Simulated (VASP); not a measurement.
Input of a VASP 6.6.1 run:

The input INCAR:

```
SYSTEM = SiO2
PREC = Accurate
ENCUT = 520
EDIFF = 1E-6
ISMEAR = -1
SIGMA = 0.05
LREAL = .False.
LASPH = .True.
NELM = 100
ALGO = Normal
ISIF = 2
LWAVE = .False.
LCHARG = .False.
GGA = PS
NBANDS = 44
```

File KPOINTS:

```
regular mesh
0
Gamma
  6 6 6
  0 0 0
```

File POSCAR:

```
SiO2
1.0
   -2.6233364600      4.7767535050      4.4416747250
    2.6233364600     -4.7767535050      4.4416747250
    2.6233364600      4.7767535050     -4.4416747250
Si O
4 8
Direct
    0.2603409800      0.8449448900      0.4153960900
    0.0704512000      0.1550551100      0.9153960900
    0.7396590200      0.1550551100      0.5846039100
    0.9295488000      0.8449448900      0.0846039100
    0.5000000000      0.0000000000      0.5000000000
    0.0000000000      0.0000000000      0.0000000000
    0.7931754100      0.0000000000      0.2931754100
    0.2068245900      0.5000000000      0.2068245900
    0.2068245900      0.0000000000      0.7068245900
    0.7931754100      0.5000000000      0.7931754100
    0.8693111300      0.1193111300      0.7500000000
    0.1306888700      0.8806888700      0.2500000000
```

Potentials or basis: VASP PAW PBE potentials, release 64 (Si, O).

Command:

```console
$ cat potpaw_PBE.64/Si/POTCAR potpaw_PBE.64/O/POTCAR > POTCAR
$ mpirun -np 1 vasp_std > vasp.out
```

Predict the pressure.

2.1 GPa.

What does it give for the band gap on the k mesh?

5.56 eV.

Predict the largest force.

0.205 eV/Å.

Forces on the atoms (eV/Å):
```
Si   0.000 -0.076 -0.042
Si   0.000 -0.076  0.042
Si   0.000  0.076  0.042
Si   0.000  0.076 -0.042
O    0.000  0.000  0.000
O    0.000  0.000  0.000
O    0.000 -0.205  0.000
O    0.000  0.205  0.000
O    0.000  0.205  0.000
O    0.000 -0.205  0.000
O    0.000  0.000 -0.162
O    0.000  0.000  0.162
```

Caveat: the PAW data sets were made with another functional, which shifts forces and pressure a little. A k mesh can miss the band edges.

Time and hardware: the PBEsol single point behind this (12 atoms in its input) took 19 min of wall time on one MPI rank of Intel Xeon Platinum 8259CL (Skylake/Cascade Lake). The host was shared, so the time is rough.
